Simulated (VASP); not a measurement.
Set up this calculation in VASP 6.6.1, as the native input.

```
Task                   : single point
Functional             : PBEsol
Potentials or basis    : VASP PAW PBE potentials, release 64 (Ni)
Cutoff                 : 520 eV
k mesh                 : 17 × 17 × 5
Occupations            : fermi-dirac, width 0.1 eV
Spin                   : no spin polarisation
Dipole correction      : no
Further INCAR settings : ALGO = Normal; EDIFF = 1e-07; NBANDS = 28
```

The structure of Ni lies in POSCAR:

```
Ni
1.0
    2.5392367818      0.0000000000      0.0000000000
   -1.2696183909      2.1990435592      0.0000000000
    0.0000000000      0.0000000000      8.3184186722
Ni
4
Direct
    1.0000000000      1.0000000000      0.0000000000
    1.0000000000      1.0000000000      0.5000000000
    0.3333333333      0.6666666667      0.2500000000
    0.6666666667      0.3333333333      0.7500000000
```

This isn't the form of Ni at room conditions, which is fcc.

The input as run:

INCAR

```
SYSTEM = Ni
PREC = Accurate
ENCUT = 520
EDIFF = 1E-7
ISMEAR = -1
SIGMA = 0.1
LREAL = .False.
LASPH = .True.
NELM = 80
ALGO = Normal
ISIF = 2
LWAVE = .False.
LCHARG = .False.
GGA = PS
NBANDS = 28
```

KPOINTS

```
Automatic mesh
0
Gamma
  17 17 5
  0 0 0
```

Potentials or basis: VASP PAW PBE potentials, release 64 (Ni).

Run with:

```console
$ cat potpaw_PBE.64/Ni/POTCAR > POTCAR
$ mpirun -np 1 vasp_std > vasp.out
```

It gave:

| Property | Result |
| --- | --- |
| Pressure | -19.5 GPa |
| Band gap on the k mesh | zero (bands 20 and 21 overlap by 0.51 eV) |

Caveat: the cell stands under tension; the PAW data sets were made with another functional, which shifts forces and pressure a little; the run has no spin polarisation.

It took 62 s on 1 thread of Intel(R) Xeon(R) 6975P-C (Granite Rapids) (shared host), peak memory 0.22 GiB.
